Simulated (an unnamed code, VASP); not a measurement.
**TiTe2 in VASP and in the unnamed code**

The input INCAR:

```
PREC = Accurate ; ENCUT = 600
EDIFF = 1E-6 ; ISMEAR = -1
SIGMA = 0.05 ; LREAL = F
LASPH = T ; NELM = 80
ALGO = Normal ; ISIF = 3
LWAVE = F ; LCHARG = F
GGA = CA ; IBRION = 2
NSW = 60 ; EDIFFG = -0.01
```

KPOINTS

```
Automatic mesh
0
Gamma
  8 8 4
```

Contents of POSCAR:

```
TiTe2
1.0
    3.7770000000      0.0000000000      0.0000000000
   -1.8885000000      3.2709779501      0.0000000000
    0.0000000000      0.0000000000      6.4980000000
Te Ti
2 1
Direct
    0.3333333333      0.6666666667      0.7372000000
    0.6666666667      0.3333333333      0.2628000000
    0.0000000000      0.0000000000      0.0000000000
```

Contents of input.yaml:

```yaml
crystal:
  lattice:
    - [3.777, 0.0, 0.0]
    - [-1.8885, 3.2709779501, 0.0]
    - [0.0, 0.0, 6.498]
  atoms:
    - { symbol: Te, position: [0.3333333333, 0.6666666667, 0.7372] }
    - { symbol: Te, position: [0.6666666667, 0.3333333333, 0.2628] }
    - { symbol: Ti, position: [0.0, 0.0, 0.0] }
hamiltonian:
  xc: lda
  pseudopotentials: { kind: paw }
kpoints:
  mp_grid: { grid: [8, 8, 4] }
scf:
  occupations: { method: fermi_dirac, width: 0.05 }
output:
  forces: true
  stress: true
  write_density: true
  write_potential: true
  elf: true
  volumetric_format: npy
relax:
  f_tol: 0.01
  max_steps: 40
  cell: { stress_tol: 0.05 }
```

Alike in both runs: task relaxation of cell and atoms; functional LDA; k mesh 8 × 8 × 4; occupations fermi-dirac, width 0.05 eV; no spin polarisation.

|  | VASP | unnamed code |
| --- | --- | --- |
| version | VASP 6.6.1 | unnamed code |
| potentials or method | VASP PAW LDA potentials, release 64 (Te, Ti_sv) | unnamed-code PAW |
| plane-wave cutoff (eV) | 600 | 420 |
| valence electrons in the cell | 24 | 44 |

|  | VASP | unnamed code | unnamed code less VASP |
| --- | --- | --- | --- |
| gap on the k mesh at the Fermi level, each at its own relaxed structure (eV) | none | none | - |
| relaxed volume (Å³/atom) | 24.59 | 24.60 | +0.002 |
| relaxed length of the cell vector where the two differ most in proportion (Å) | 6.302 | 6.306 | +0.0039 |

LDA's correlation is that of Perdew and Zunger in VASP and of Perdew and Wang (1992) in the unnamed code. A gap of «none» marks a metal or a gap that the smearing closes. VASP's potentials hold 24 valence electrons a cell and the unnamed code's 44, so a difference there can come from the potentials and not from the codes.

Spin-orbit coupling is off throughout. Noted on the unnamed code's run: the plane-wave basis is chosen anew once the cell has moved, so the energies of steps on either side of that aren't comparable.

Cost of the runs:

|  | VASP | unnamed code |
| --- | --- | --- |
| wall time | not given | 8.4 s |
| run on | 1 core | 2 threads |
| processor | AMD EPYC 9R45 (Zen 5) | AMD EPYC 9R14 (Zen 4) |
| launch command | `mpirun -np 1 vasp_std > vasp.out` | `dft run input.yaml --threads 2 --pin off --max-ram 5632MiB --backend cpu --events-out ev --progress --plain --runs-dir out` |

Each time is that of a single run on a shared host, so it is rough. The unnamed code's time covers its whole relaxation, of 8 steps. The unnamed code was a development build. These times show the scale of the cost.
